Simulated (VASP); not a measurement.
Set up this calculation in VASP 6.6.1, as the native input.

```yaml
Task: single point
Functional: r2SCAN
Potentials_or_basis: VASP PAW PBE potentials, release 64 (Y_sv, N)
Cutoff: 520 eV
k_mesh: 10 × 10 × 10
Occupations: gaussian, width 0.05 eV
Spin: no spin polarisation
Dipole_correction: no
Further_INCAR_settings: ALGO = Normal; EDIFF = 1e-06; NBANDS = 15
```

Crystal: YN.

```
Y N
1.0
     0.00000    2.64799    2.64799
     2.64799    0.00000    2.64799
     2.64799    2.64799    0.00000
Y N
1 1
Cartesian
  0.0000 0.0000 0.0000
  3.7599 3.7599 4.1220
```

This cell differs from its parent crystal: atom 2 (N) moved by (-0.300, +0.150) A along [1 1 0] and z.

These files were run (other wordings do the same):

POSCAR

```
YN
1.0
    0.0000000000      2.6479930000      2.6479930000
    2.6479930000      0.0000000000      2.6479930000
    2.6479930000      2.6479930000      0.0000000000
Y N
1 1
Direct
    0.0000000000      0.0000000000      0.0000000000
    0.7783233377      0.7783233377      0.6415661656
```

INCAR.step1

```
PREC = Accurate
ENCUT = 520
ISMEAR = 0
SIGMA = 0.05
LREAL = False
LASPH = True
NELM = 100
NBANDS = 15
GGA = PE
ALGO = Normal
EDIFF = 1E-4
LWAVE = True
LCHARG = False
```

INCAR.step2

```
PREC = Accurate
ENCUT = 520
EDIFF = 1E-6
ISMEAR = 0
SIGMA = 0.05
LREAL = False
LASPH = True
NELM = 100
ALGO = Normal
ISIF = 2
LWAVE = False
LCHARG = True
METAGGA = R2SCAN
LMIXTAU = True
LELF = True
LVHAR = True
NBANDS = 15
ISTART = 1
```

KPOINTS

```
Automatic mesh
0
Gamma
  10 10 10
```

Potentials or basis: VASP PAW PBE potentials, release 64 (Y_sv, N).

Launch:

```sh
$ cat potpaw_PBE.64/Y_sv/POTCAR potpaw_PBE.64/N/POTCAR > POTCAR
$ cp INCAR.step1 INCAR
$ mpirun -np 1 vasp_std > vasp.out
$ cp INCAR.step2 INCAR
$ mpirun -np 1 vasp_std > vasp.out
```

It gave:

```yaml
Pressure: 5.5 GPa
Largest_force: 4.724 eV/Å
Band_gap_on_the_k_mesh: 2.30 eV, indirect (least direct gap 2.36 eV)
```

Caveat: the cell differs from its parent crystal (atom 2 (N) moved by (-0.300, +0.150) A along [1 1 0] and z); the PAW data sets were made with another functional, which shifts forces and pressure a little.

Run time: 17 min on 1 thread of AMD EPYC 7R43 64-Core Processor (Zen 3), on a shared host, peak memory 0.28 GiB.
